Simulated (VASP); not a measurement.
Here is a VASP 6.6.1 calculation.

The input INCAR:

```
SYSTEM = CaSb3
  ALGO = Normal
  EDIFF = 1E-6
  EDIFFG = -0.04
  ENCUT = 600
  GGA = PE
  IBRION = 2
  ISIF = 3
  ISMEAR = 0
  LASPH = .True.
  LCHARG = .False.
  LREAL = .False.
  LWAVE = .False.
  NELM = 100
  NSW = 90
  PREC = Accurate
  SIGMA = 0.1
```

File KPOINTS:

```
k-points
0
Gamma
  6 6 4
  0 0 0
```

POSCAR

```
CaSb3
1.0
    5.6825601600      0.0000000000      0.0000000000
   -2.8412800800      4.9212414600      0.0000000000
    0.0000000000      0.0000000000      4.4099322900
Ca Sb
1 3
Direct
    0.0000000000      0.0000000000      0.0000000000
    0.5000000000      0.0000000000      0.5000000000
    0.0000000000      0.5000000000      0.5000000000
    0.5000000000      0.5000000000      0.5000000000
```

Potentials or basis: VASP PAW PBE potentials, release 64 (Ca_sv, Sb).

Command:

```bash
$ cat potpaw_PBE.64/Ca_sv/POTCAR potpaw_PBE.64/Sb/POTCAR > POTCAR
$ mpirun -np 1 vasp_std > vasp.out
```

(1) Predict the relaxed cell.

(2) Estimate the band gap on the k mesh.

Answers

(1) a = 6.266 Å, b = 6.266 Å, c = 3.489 Å, α = 90.00°, β = 90.00°, γ = 120.00°.

(2) zero (an odd number of electrons rules out a gap without spin polarisation).

Caveat: a cell axis changed by over 15 % at a fixed basis, so the end point is rough; spin-orbit coupling is left out, which moves the levels of the heavy elements; an odd number of electrons without spin polarisation forces a metal; a magnetic or distorted state may lie lower.

Cost: the PBE cell relaxation behind this (4 atoms in its input) took 6.9 min of wall time on one MPI rank of AMD EPYC 7R13 (Zen 3). The host was shared with other jobs, which can slow a run.
